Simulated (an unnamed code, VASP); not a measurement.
Two plane-wave programs on K2S

```
S K
1.0
     0.00000    3.52819    3.52819
     3.52819    0.00000    3.52819
     3.52819    3.52819    0.00000
S K
1 2
Cartesian
  0.0000 0.0000 0.0000
  1.7641 1.7641 1.7641
  5.2923 5.2923 5.2923
```

Alike in both runs: task relaxation of cell and atoms; functional PBE; k mesh 10 × 10 × 10; occupations fermi-dirac, width 0.03 eV; no spin polarisation.

|  | VASP | unnamed code |
| --- | --- | --- |
| version | VASP 6.6.1 | unnamed code |
| potentials or method | VASP PAW PBE potentials, release 64 (S, K_sv) | PAW with the unnamed code's default frozen-core files, scalar-relativistic |
| plane-wave cutoff (eV) | 500 | 420 |
| valence electrons in the cell | 24 | 24 |

```csv
,VASP,unnamed code,unnamed code less VASP
relaxed volume (Å³/atom),34.74,34.63,-0.101
relaxed cell length with the largest relative difference (Å),5.282,5.277,-0.0051
```

Noted on VASP's run: the volume moved by over 15 %.
